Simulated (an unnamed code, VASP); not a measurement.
## WC: VASP beside the unnamed code

```
W C
1.0
    -1.46052   -2.53428    2.82621
     1.49817    2.48545    2.80213
    -4.36831    2.46961   -0.05068
W C
4 4
Direct
  0.74935 0.25070 0.49973
  0.99941 0.00063 0.99975
  0.49938 0.50060 0.99974
  0.24931 0.75068 0.49971
  0.75057 0.74936 0.33361
  0.00063 0.49931 0.83357
  0.50068 0.99935 0.83362
  0.25066 0.24937 0.33360
```

Change from the starting cell: all atoms moved at random, sigma 0.25 Å a component, cell strained at random, sigma 0.01; relaxed back.

Alike in both runs: functional PBE; k mesh 8 × 8 × 8; occupations gaussian, width 0.15 eV; no spin polarisation.

The unnamed code relaxed the structure, and its values are those at the end. VASP's run is a single point on that final structure, the one shown.

|  | VASP | unnamed code |
| --- | --- | --- |
| version | VASP 6.6.1 | unnamed code |
| potentials or method | VASP PAW PBE potentials, release 64 (W_sv, C) | scalar-relativistic, plane waves, PAW |
| plane-wave cutoff (eV) | 600 | 420 |
| valence electrons in the cell | 72 | 72 |

```tsv
	VASP	unnamed code	unnamed code less VASP
gap on the k mesh at the Fermi level (eV)	none	none	-
pressure (GPa)	11.0	9.9	-1.10
rms of the force components (eV/Å)	0.005	0.005	-0.0002
```

A gap of «none» marks a metal or a gap that the smearing closes. The functional is the same, so the differences come from potentials, cutoffs and numerics. The unnamed code's warnings: stress scf threshold loose.

Neither program's run includes spin-orbit coupling.

Cost of the runs:

|  | VASP | unnamed code |
| --- | --- | --- |
| wall time | not given | 6.4 min |
| run on | 1 core | 2 threads |
| processor | virtual AMD Turin | Arm Neoverse V1 |
| launch command | `mpirun -np 1 vasp_std > vasp.out` | `dft run input.yaml --threads 2 --pin off --max-ram 5120MiB --backend cpu --events-out ev --progress --plain --runs-dir out` |

Each run was timed once on a host shared with other jobs, which can slow it. The unnamed code's time covers its whole relaxation, of 6 steps. The unnamed code was a development build. These times show the scale of the cost.
